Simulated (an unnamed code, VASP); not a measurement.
# Two plane-wave programs on CdO

```
Cd O
1.0
     0.00000    2.34950    2.34950
     2.34950    0.00000    2.34950
     2.34950    2.34950    0.00000
Cd O
1 1
Direct
  0.98936 0.01064 0.01064
  0.50000 0.50000 0.50000
```

Alike in both runs: task single point; functional PBE; k mesh 8 × 8 × 8; occupations fermi-dirac, width 0.05 eV; no spin polarisation.

```csv
,VASP,unnamed code
version,VASP 6.6.1,unnamed code
potentials or method,"VASP PAW PBE potentials, release 64 (Cd, O)","plane waves, PAW"
plane-wave cutoff (eV),600,420
valence electrons in the cell,18,26
```

The unnamed code gave:

* rms of the force components (eV/Å): 0.105

Q: Which values does VASP return?

A: rms of the force components (eV/Å): 0.117.

Atom by atom the forces differ by 0.012 eV/Å (rms over components). VASP's potentials hold 18 valence electrons a cell and the unnamed code's 26, so a difference there can come from the potentials and not from the codes.
